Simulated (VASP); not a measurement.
# WSeS in VASP: single point with PBEsol+D4

Aim: the single point of WSeS with PBEsol+D4.

All numbers are computed with VASP 6.6.1; they aren't measurements. Logs are shortened: lines on timing, memory, paths and dates and some standing lists are left out, and cuts for length are marked.

### Step 1. The cell of the first run

The cell holds a slab with vacuum, 3 atoms: a = 3.160 Å, b = 3.160 Å, c = 24.540 Å, α = 90.00°, β = 90.00°, γ = 120.00°.

### Step 2. Single point, PBEsol+D4

The input, INCAR:

```
SYSTEM = WSeS
PREC     = Accurate       ! precision mode
ENCUT    = 400            ! plane-wave cutoff, eV
EDIFF    = 1E-6           ! SCF threshold, eV
ISMEAR   = 0              ! smearing method
SIGMA    = 0.04           ! smearing width, eV
LREAL    = .False.        ! projectors in reciprocal space
LASPH    = .True.         ! aspherical terms in the spheres
NELM     = 120            ! most SCF steps
ALGO     = Normal         ! electronic algorithm
ISIF     = 2              ! what is computed and relaxed
LWAVE    = .False.        ! write WAVECAR
LCHARG   = .True.         ! write CHGCAR
LDIPOL   = .True.       
IDIPOL   = 3            
DIPOL    = 0.5 0.5 0.621
GGA      = PS             ! functional
IVDW     = 13             ! dispersion correction
LELF     = .True.         ! ELF
LVHAR    = .True.       
LVACPOTAV= .True.       
NBANDS   = 20             ! bands
GGA_COMPAT= .False.      
NELMDL   = -8
```

The input, KPOINTS:

```
Automatic mesh
0
Gamma
  12 12 1
  0 0 0
```

The input, POSCAR:

```
WSeS
1.0
    3.1601062658      0.0000000000      0.0000000000
   -1.5800531329      2.7367323049      0.0000000000
    0.0000000000      0.0000000000     24.5400000000
S W Se
1 1 1
Direct
    0.3333333333      0.6666666667      0.5553037253
    0.0000000000      0.0000000000      0.6183170016
    0.3333333333      0.6666666667      0.6884940417
```

Potentials or basis: VASP PAW PBE potentials, release 64 (S, W_sv, Se).

Run with:

```sh
$ cat potpaw_PBE.64/S/POTCAR potpaw_PBE.64/W_sv/POTCAR potpaw_PBE.64/Se/POTCAR > POTCAR
$ mpirun -np 1 vasp_std > vasp.out
```

OUTCAR:

```text
SYSTEM = WSeS
   PREC = Accurate
   ENCUT = 400
   EDIFF = 1E-6
   ISMEAR = 0
   LREAL = .False.
   LASPH = .True.
   NELM = 120
   ISIF = 2
   GGA = PS
   IVDW = 13
   NELMDL = -8

 ion  position               nearest neighbor table
   1  0.333  0.667  0.555-   2 2.39   2 2.39   2 2.39
   2  0.000  0.000  0.618-   1 2.39   1 2.39   1 2.39   3 2.51   3 2.51   3 2.51
   3  0.333  0.667  0.688-   2 2.51   2 2.51   2 2.51

  LATTYP: Found a hexagonal cell.
 ALAT       =     3.1601062658
 C/A-ratio  =     7.7655616413

  Lattice vectors:

 A1 = (   3.1601062658,   0.0000000000,   0.0000000000)
 A2 = (  -1.5800531329,   2.7367323049,   0.0000000000)
 A3 = (   0.0000000000,   0.0000000000,  24.5400000000)

Analysis of symmetry for initial positions (statically):
=====================================================================
 Subroutine PRICEL returns:
 Original cell was already a primitive cell.

 Routine SETGRP: Setting up the symmetry group for a
 hexagonal supercell.

 Subroutine GETGRP returns: Found  6 space group operations
 (whereof  6 operations were pure point group operations)
 out of a pool of 24 trial point group operations.

The static configuration has the point symmetry C_3v.

Analysis of symmetry for dynamics (positions and initial velocities):
=====================================================================
 Subroutine PRICEL returns:
 Original cell was already a primitive cell.

 Routine SETGRP: Setting up the symmetry group for a
 hexagonal supercell.

 Subroutine GETGRP returns: Found  6 space group operations
 (whereof  6 operations were pure point group operations)
 out of a pool of 24 trial point group operations.

The dynamic configuration has the point symmetry C_3v.

 Subroutine INISYM returns: Found  6 space group operations
 (whereof  6 operations are pure point group operations),
 and found     1 'primitive' translations

----------------------------------------------------------------------------------------

                                     Primitive cell

  volume of cell :     212.2309

  direct lattice vectors                    reciprocal lattice vectors
     3.160106266  0.000000000  0.000000000     0.316445055  0.182699637  0.000000000
    -1.580053133  2.736732305  0.000000000     0.000000000  0.365399275  0.000000000
     0.000000000  0.000000000 24.540000000     0.000000000  0.000000000  0.040749796

  length of vectors
     3.160106266  3.160106266 24.540000000     0.365399275  0.365399275  0.040749796

  position of ions in fractional coordinates (direct lattice)
     0.333333333  0.666666667  0.555303725
     0.000000000  0.000000000  0.618317002
     0.333333333  0.666666667  0.688494042

  ion indices of the primitive-cell ions
   primitive index   ion index
                 1           1
                 2           2
                 3           3

----------------------------------------------------------------------------------------

 KPOINTS: Automatic mesh

Automatic generation of k-mesh.
 Grid dimensions read from file:
 generate k-points for:   12   12    1

 Generating k-lattice:

  Cartesian coordinates                     Fractional coordinates (reciprocal lattice)
     0.026370421  0.015224970  0.000000000     0.083333333 -0.000000000  0.000000000
     0.000000000  0.030449940  0.000000000     0.000000000  0.083333333  0.000000000
     0.000000000  0.000000000  0.040749796     0.000000000  0.000000000  1.000000000

  Length of vectors
     0.030449940  0.030449940  0.040749796

  Shift w.r.t. Gamma in fractional coordinates (k-lattice)
     0.000000000  0.000000000  0.000000000

 Subroutine IBZKPT returns following result:
 ===========================================

 Found     19 irreducible k-points:

 Following reciprocal coordinates:
            Coordinates               Weight
  0.000000  0.000000  0.000000      1.000000
  0.083333  0.000000  0.000000      6.000000
  0.166667  0.000000  0.000000      6.000000
  0.250000  0.000000  0.000000      6.000000
  0.333333  0.000000  0.000000      6.000000
  0.416667  0.000000  0.000000      6.000000
[... 11 lines left out ...]
  0.333333  0.250000  0.000000     12.000000
  0.333333  0.333333  0.000000      2.000000
   k-points           NKPTS =     19   k-points in BZ     NKDIM =     19   number of bands    NBANDS=     20
   number of dos      NEDOS =    301   number of ions     NIONS =      3
   total plane-waves  NPLWV =  92160
   dimension x,y,z NGX =    24 NGY =   24 NGZ =  160
   dimension x,y,z NGXF=    48 NGYF=   48 NGZF=  320
   ions per type =               1   1   1
   NGX,Y,Z   is equivalent  to a cutoff of  12.63, 12.63, 10.84 a.u.
   NGXF,Y,Z  is equivalent  to a cutoff of  25.25, 25.25, 21.68 a.u.
 SYSTEM =  WSeS
   PREC   = accura    normal or accurate (medium, high low for compatibility)
   ISTART =      0    job   : 0-new  1-cont  2-samecut
   ICHARG =      2    charge: 1-file 2-atom 10-const
   ISPIN  =      1    spin polarized calculation?
   LNONCOLLINEAR =      F non collinear calculations
   LSORBIT =      F    spin-orbit coupling
   LASPH  =      T    aspherical Exc in radial PAW
   ENCUT  =  400.0 eV  29.40 Ry    5.42 a.u.   5.15  5.15 40.02*2*pi/ulx,y,z
   NELM   =    120;   NELMIN=  2; NELMDL= -8     # of ELM steps
   EDIFF  = 0.1E-05   stopping-criterion for ELM
   LREAL  =      F    real-space projection
   EDIFFG = 0.1E-04   stopping-criterion for IOM
   NSW    =      0    number of steps for IOM
   IBRION =     -1    ionic relax: 0-MD 1-quasi-New 2-CG
   NFREE  =      0    steps in history (QN), initial steepest desc. (CG)
   ISIF   =      2    stress and relaxation
   ISYM   =      2    0-nonsym 1-usesym 2-fastsym
   POTIM  = 0.5000    time-step for ionic-motion
   TEBEG  =    0.0;   TEEND  =   0.0 temperature during run
   PSTRESS=    0.0 pullay stress
   NELECT =      26.0000    total number of electrons
   NUPDOWN=      -1.0000    fix difference up-down
   EMIN   =  10.00;   EMAX   =-10.00  energy-range for DOS
   EFERMI =   0.00;   METHOD = LEGACY
   ISMEAR =     0;   SIGMA  =   0.04  broadening in eV -4-tet -1-fermi 0-gaus
   EFERMI_NEDOS =   21; number of points for ismear=-14 and -15
   IALGO  =     38    algorithm
   IMIX   =      4    mixing-type and parameters
     AMIX     =   0.40;   BMIX     =  1.00
     AMIX_MAG =   1.60;   BMIX_MAG =  1.00
  volume/ion in A,a.u.               =      70.74       477.40
  Fermi-wavevector in a.u.,A,eV,Ry     =   0.813073  1.536486  8.994653  0.661088
  Thomas-Fermi vector in A             =   1.922732
   LORBIT       =      0    0 simple, 1 ext, 2 COOP (PROOUT), +10 PAW based schemes
   GGA     = PS    functional components
   LHFCALC =     F    Hartree Fock is set to
   AEXX    =    0.0000 exact exchange contribution
   IVDW    =    13    specifies the selected vdW correction
   LEPSILON=     F    determine dielectric tensor
   LRPA    =     F    only Hartree local field effects (RPA)
 non-spin polarized calculation
 Gauss-broadening in eV      SIGMA  =   0.04
  energy-cutoff  :      400.00
  volume of cell :      212.23
 maximum number of plane-waves:      3877
 NGX is ok and might be reduce to    24
   NGX = 11   NGY = 11   NGZ = 81

 dipolmoment           0.000000      0.000000      0.000018 electrons x Angstroem

 number of electron      25.9999998 magnetization

 dipolmoment           0.000000      0.000000     -0.033080 electrons x Angstroem

 Free energy of the ion-electron system (eV)
  ---------------------------------------------------
  ext. energy  EPLUGINS =         0.00000000
  ---------------------------------------------------
  free energy    TOTEN  =       -24.18990144 eV

  energy without entropy =      -24.18990144  energy(sigma->0) =      -24.18990144

 E-fermi :  -1.9569     XC(G=0):  -3.3005

 val. band max:       -2.2802224271   @ k =   0.3333   0.3333   0.0000
 cond. band min:      -0.5207969319   @ k =   0.1667   0.1667   0.0000
 fundamental gap:      1.7594254952
 Fermi energy:        -1.9569093625

 k-point     1 :       0.0000    0.0000    0.0000
  band No.  band energies     occupation
      1     -76.1110      2.00000
      2     -40.4236      2.00000
      3     -40.1942      2.00000
      4     -40.1942      2.00000
      5     -17.3606      2.00000
      6     -15.7870      2.00000
[... 12 lines left out ...]
     19       3.0370      0.00000
     20       3.1360      0.00000

 k-point     2 :       0.0833    0.0000    0.0000
  band No.  band energies     occupation
      1     -76.1098      2.00000
      2     -40.4189      2.00000
      3     -40.2190      2.00000
      4     -40.2000      2.00000
      5     -17.2397      2.00000
      6     -15.7306      2.00000
[... 12 lines left out ...]
     19       3.2626      0.00000
     20       3.2927      0.00000

 k-point     3 :       0.1667    0.0000    0.0000
  band No.  band energies     occupation
      1     -76.1063      2.00000
      2     -40.4063      2.00000
      3     -40.2862      2.00000
      4     -40.2156      2.00000
      5     -16.8930      2.00000
      6     -15.5698      2.00000
[... 12 lines left out ...]
     19       3.6838      0.00000
     20       3.7373      0.00000

 k-point     4 :       0.2500    0.0000    0.0000
  band No.  band energies     occupation
      1     -76.1016      2.00000
      2     -40.3892      2.00000
      3     -40.3768      2.00000
      4     -40.2369      2.00000
      5     -16.3693      2.00000
      6     -15.3314      2.00000
[... 12 lines left out ...]
     19       4.2757      0.00000
     20       4.3934      0.00000

 k-point     5 :       0.3333    0.0000    0.0000
  band No.  band energies     occupation
      1     -76.0969      2.00000
      2     -40.4661      2.00000
      3     -40.3717      2.00000
      4     -40.2581      2.00000
      5     -15.7607      2.00000
      6     -15.0646      2.00000
[... 12 lines left out ...]
     19       4.6347      0.00000
     20       5.0116      0.00000

 k-point     6 :       0.4167    0.0000    0.0000
  band No.  band energies     occupation
      1     -76.0935      2.00000
      2     -40.5305      2.00000
      3     -40.3590      2.00000
      4     -40.2735      2.00000
      5     -15.2300      2.00000
      6     -14.8428      2.00000
[... 12 lines left out ...]
     19       4.8847      0.00000
     20       5.1820      0.00000

 k-point     7 :       0.5000    0.0000    0.0000
  band No.  band energies     occupation
      1     -76.0923      2.00000
      2     -40.5539      2.00000
      3     -40.3544      2.00000
      4     -40.2792      2.00000
      5     -15.0111      2.00000
      6     -14.7509      2.00000
[... 12 lines left out ...]
     19       5.1191      0.00000
     20       5.3252      0.00000
[... 162 lines left out ...]
 k-point    15 :       0.3333    0.1667    0.0000
  band No.  band energies     occupation
      1     -76.0923      2.00000
      2     -40.5090      2.00000
      3     -40.3544      2.00000
      4     -40.3259      2.00000
      5     -15.0458      2.00000
      6     -14.7398      2.00000
[... 12 lines left out ...]
     19       5.5887      0.00000
     20       6.1665      0.00000

 k-point    16 :       0.4167    0.1667    0.0000
  band No.  band energies     occupation
      1     -76.0912      2.00000
      2     -40.5246      2.00000
      3     -40.3504      2.00000
      4     -40.3357      2.00000
      5     -14.8557      2.00000
      6     -14.6501      2.00000
[... 12 lines left out ...]
     19       6.0914      0.00000
     20       6.6370      0.00000

 k-point    17 :       0.2500    0.2500    0.0000
  band No.  band energies     occupation
      1     -76.0923      2.00000
      2     -40.4877      2.00000
      3     -40.3544      2.00000
      4     -40.3478      2.00000
      5     -15.0572      2.00000
      6     -14.7359      2.00000
[... 12 lines left out ...]
     19       5.6212      0.00000
     20       5.9472      0.00000

 k-point    18 :       0.3333    0.2500    0.0000
  band No.  band energies     occupation
      1     -76.0905      2.00000
      2     -40.4919      2.00000
      3     -40.3841      2.00000
      4     -40.3481      2.00000
      5     -14.7666      2.00000
      6     -14.5878      2.00000
[... 12 lines left out ...]
     19       5.3570      0.00000
     20       6.6339      0.00000

 k-point    19 :       0.3333    0.3333    0.0000
  band No.  band energies     occupation
      1     -76.0899      2.00000
      2     -40.4628      2.00000
      3     -40.4283      2.00000
      4     -40.3457      2.00000
      5     -14.6676      2.00000
      6     -14.5213      2.00000
[... 12 lines left out ...]
     19       4.7705      0.00000
     20       6.9051      0.00000

------------------------ aborting loop because EDIFF is reached ----------------------------------------

  DFT-D4 for vdW energy calculation

  Edisp (eV):   -0.56520

  FORCE on cell =-STRESS in cart. coord.  units (eV):
  Direction    XX          YY          ZZ          XY          YZ          ZX
  --------------------------------------------------------------------------------------
  -------------------------------------------------------------------------------------
  Total       1.00692     1.00692     0.19786     0.00000     0.00000     0.00000
  in kB       7.60146     7.60146     1.49366     0.00000     0.00000     0.00000
  external pressure =        5.57 kB  Pullay stress =        0.00 kB

 VOLUME and BASIS-vectors are now :
 -----------------------------------------------------------------------------
  energy-cutoff  :      400.00
  volume of cell :      212.23
      direct lattice vectors                 reciprocal lattice vectors
     3.160106266  0.000000000  0.000000000     0.316445055  0.182699637  0.000000000
    -1.580053133  2.736732305  0.000000000     0.000000000  0.365399275  0.000000000
     0.000000000  0.000000000 24.540000000     0.000000000  0.000000000  0.040749796

 POSITION                                       TOTAL-FORCE (eV/Angst)
 -----------------------------------------------------------------------------------
     -0.00000      1.82449     13.62715         0.000000     -0.000000     -0.066556
      0.00000      0.00000     15.17350        -0.000000      0.000000      0.000180
     -0.00000      1.82449     16.89564        -0.000000     -0.000000      0.066376
 -----------------------------------------------------------------------------------
    total drift:                                0.000000     -0.000000      0.000286

  FREE ENERGIE OF THE ION-ELECTRON SYSTEM (eV)
  ---------------------------------------------------
  free  energy   TOTEN  =       -24.7551003488 eV

  energy  without entropy=      -24.7551003488  energy(sigma->0) =      -24.75510035

 vacuum level on the upper side and lower side of the slab         2.770         3.462
```

Wall time 1.9 min (1 thread of Intel Xeon 6975P-C (Granite Rapids), shared host); peak memory 0.32 GiB.

Results:

- Free energy: -24.7551 eV
- Largest force: 0.067 eV/Å
- Band gap on the k mesh: 1.76 eV (least direct gap 2.04 eV)
- Dispersion energy per atom: -0.188 eV

Forces in eV/Å, atoms in the order of the input:
```
S    0.000  0.000 -0.067
W    0.000  0.000  0.000
Se   0.000  0.000  0.066
```

Caveat: the PAW data sets were made with another functional, which shifts forces and pressure a little; spin-orbit coupling is left out, which moves the levels of the heavy elements.
